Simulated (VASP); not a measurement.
Set up this calculation in VASP 6.6.1, as the native input.

| Property | Result |
| --- | --- |
| Task | single point |
| Functional | PBE |
| Potentials or basis | VASP PAW PBE potentials, release 64 (Ta_pv, Bi_d, O) |
| Cutoff | 600 eV |
| k mesh | 4 × 4 × 4 |
| Occupations | gaussian, width 0.15 eV |
| Spin | no spin polarisation |
| Dipole correction | no |
| Further INCAR settings | ALGO = Normal; EDIFF = 1e-06; NBANDS = 23 |

The structure of TaBiO lies in POSCAR:

```
TaBiO
1.0
    0.0000000000      2.9144318147      4.1412185633
    2.9126793238      0.0000000000      4.1412185633
    2.9126793238      2.9144318147      0.0000000000
Ta Bi O
1 1 1
Direct
    0.0465521265      0.0465521265      0.9534478735
    0.4460933890      0.4460933890      0.5539066110
    0.8370575946      0.8370575946      0.1629424054
```

The cell was generated, and may not be a known phase.

One way to write it, as run:

INCAR

```
SYSTEM = TaBiO
ALGO     = Normal         ! electronic algorithm
EDIFF    = 1E-6           ! SCF threshold, eV
ENCUT    = 600            ! plane-wave cutoff, eV
GGA      = PE             ! functional
GGA_COMPAT= .False.      
ISIF     = 2              ! what is computed and relaxed
ISMEAR   = 0              ! smearing method
LASPH    = .True.         ! aspherical terms in the spheres
LCHARG   = .True.         ! write CHGCAR
LELF     = .True.         ! ELF
LREAL    = .False.        ! projectors in reciprocal space
LVHAR    = .True.       
LWAVE    = .False.        ! write WAVECAR
NBANDS   = 23             ! bands
NELM     = 120            ! most SCF steps
PREC     = Accurate       ! precision mode
SIGMA    = 0.15           ! smearing width, eV
```

KPOINTS

```
k-points
0
Gamma
  4 4 4
  0 0 0
```

Potentials or basis: VASP PAW PBE potentials, release 64 (Ta_pv, Bi_d, O).

The run is started by

```sh
$ cat potpaw_PBE.64/Ta_pv/POTCAR potpaw_PBE.64/Bi_d/POTCAR potpaw_PBE.64/O/POTCAR > POTCAR
$ mpirun -np 1 vasp_std > vasp.out
```

Results of the run:

- Pressure: 0.5 GPa
- Largest force: 0.425 eV/Å
- Band gap on the k mesh: zero (bands 16 and 17 overlap by 0.21 eV)

Caveat: the k points lie up to 0.43 Å⁻¹ apart; spin-orbit coupling is left out, which moves the levels of the heavy elements.

Wall time 77 s on 1 thread of Intel(R) Xeon(R) Processor (Emerald Rapids), on a shared host, peak memory 0.25 GiB.
